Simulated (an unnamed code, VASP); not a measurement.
CuI: VASP beside the unnamed code

INCAR

```
PREC = Accurate
ENCUT = 600
EDIFF = 1E-7
ISMEAR = 0
SIGMA = 0.02
LREAL = F
LASPH = T
NELM = 120
ALGO = Normal
ISIF = 3
LWAVE = F
LCHARG = F
GGA = PE
IBRION = 2
NSW = 100
EDIFFG = -0.01
GGA_COMPAT = F
NELMIN = 4
```

Contents of KPOINTS:

```
Automatic mesh
0
Gamma
  6 6 4
```

The input POSCAR:

```
CuI
1.0
    4.3823811596      0.0000000000      0.0000000000
   -2.1911905798      3.7952534132      0.0000000000
    0.0000000000      0.0000000000      8.2007813070
Cu I
2 2
Direct
    0.3333333333      0.6666666667      0.2500000000
    0.6666666667      0.3333333333      0.7500000000
    0.3333333333      0.6666666667      0.7500000000
    0.6666666667      0.3333333333      0.2500000000
```

Input for the unnamed code:

```yaml
crystal:
  lattice:
    - [4.3823811596, 0.0, 0.0]
    - [-2.1911905798, 3.7952534132, 0.0]
    - [0.0, 0.0, 8.200781307]
  atoms:
    - { symbol: Cu, position: [0.3333333333, 0.6666666667, 0.25] }
    - { symbol: Cu, position: [0.6666666667, 0.3333333333, 0.75] }
    - { symbol: I, position: [0.3333333333, 0.6666666667, 0.75] }
    - { symbol: I, position: [0.6666666667, 0.3333333333, 0.25] }
basis:
  ecutwfc: 420
kpoints:
  mp_grid: { grid: [6, 6, 4] }
hamiltonian:
  xc: pbe
scf:
  occupations: { method: gaussian, width: 0.02 }
output:
  forces: true
  stress: true
  eigenvalues: true
relax:
  adjacent_minimum: "off"
  f_tol: 0.01
  max_steps: 80
  cell: { stress_tol: 0.05 }
```

Alike in both runs: task relaxation of cell and atoms; functional PBE; k mesh 6 × 6 × 4; occupations gaussian, width 0.02 eV; no spin polarisation.

|  | VASP | unnamed code |
| --- | --- | --- |
| version | VASP 6.6.1 | unnamed code |
| potentials or method | VASP PAW PBE potentials, release 64 (Cu, I) | scalar-relativistic, plane waves, PAW |
| plane-wave cutoff (eV) | 600 | 420 |
| valence electrons in the cell | 36 | 72 |

The unnamed code gave:

* gap on the k mesh at the Fermi level, each at its own relaxed structure (eV): 1.15
* relaxed volume (Å³/atom): 34.21
* relaxed length of the cell vector where the two differ most in proportion (Å): 4.389

Task: What did VASP give for the same quantities?

Result: gap on the k mesh at the Fermi level, each at its own relaxed structure (eV): 1.16; relaxed volume (Å³/atom): 34.24; relaxed length of the cell vector where the two differ most in proportion (Å): 4.390.

VASP's potentials hold 36 valence electrons a cell and the unnamed code's 72, so a difference there can come from the potentials and not from the codes.

Neither program's run includes spin-orbit coupling.

Cost of the runs:

|  | VASP | unnamed code |
| --- | --- | --- |
| wall time | not given | 13 s |
| run on | 1 core | 1 thread |
| processor | virtual AMD Turin | Intel Xeon 6975P-C (Granite Rapids) |
| launch command | `mpirun -np 1 vasp_std > vasp.out` | `dft run input.yaml --threads 1 --pin off --max-ram 2560MiB --backend cpu --events-out ev --progress --plain --runs-dir out` |

Each run was timed once on a shared host, so it is rough. The unnamed code's time covers its whole relaxation, of 3 steps. The unnamed code was a development build.
